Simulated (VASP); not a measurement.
Here is a VASP 6.6.1 calculation.

INCAR

```
PREC = Accurate
ENCUT = 660
EDIFF = 1E-8
ISMEAR = 0
SIGMA = 0.01
LREAL = F
LASPH = T
NELM = 120
ALGO = Normal
ISIF = 3
LWAVE = F
LCHARG = F
METAGGA = R2SCAN
LMIXTAU = T
IBRION = 6
NFREE = 2
POTIM = 0.015
NSW = 1
GGA_COMPAT = F
```

KPOINTS

```
regular mesh
0
Gamma
  10 10 10
```

The input POSCAR:

```
MgO
1.0
    2.1021675162      2.1021675162      0.0000000000
   -2.1021675162      2.1021675162      0.0000000000
    0.0000000000      2.1021675162      2.1021675162
Mg O
1 1
Direct
    0.0000000000      0.0000000000      0.0000000000
    0.5000000000      0.5000000000      0.0000000000
```

Potentials or basis: VASP PAW PBE potentials, release 64 (Mg, O).

Run with:

```bash
$ cat potpaw_PBE.64/Mg/POTCAR potpaw_PBE.64/O/POTCAR > POTCAR
$ mpirun -np 1 vasp_std > vasp.out
```

Task: Estimate the elastic constants C11, C12, C44.

Result: 311, 94, 158 GPa.

Task: Predict the Voigt bulk modulus.

Result: 166 GPa.

Task: Estimate the highest phonon frequency at Γ, LO-TO splitting left out.

Result: 400 cm⁻¹.

Phonon frequencies in cm⁻¹ (negative: imaginary):
```csv
q point,frequencies
"(0.000, 0.000, 0.000)",-1 -1 -1 400 400 400
```

On the elastic constants: the cell is under a tension of 1.4 GPa (a pressure of −1.4 GPa), the mean of the first three numbers on OUTCAR's first "in kB" line. By convention, VASP's IBRION = 6 tables give the curvature of the energy in logarithmic strain, while the moduli and stability follow from the slopes of stress against strain. In a stressed cell the two differ by the pressure in the nine constants of the upper-left block (C11, C12, …, C33). So 1.4 GPa was taken from those nine, and the others, such as C44, are unchanged. That makes C11 311 GPa in place of 312, and the Voigt bulk modulus 166 GPa in place of 168.

Caveat: the cell is under stress, which shifts elastic constants; the PAW data sets were made with another functional, which shifts forces and pressure a little.

The r2SCAN elastic-constant run behind this (2 atoms in its input) took 31 min (wall time) on one MPI rank of Intel Xeon Platinum 8559C (Emerald Rapids). The host was shared, so the time is rough.
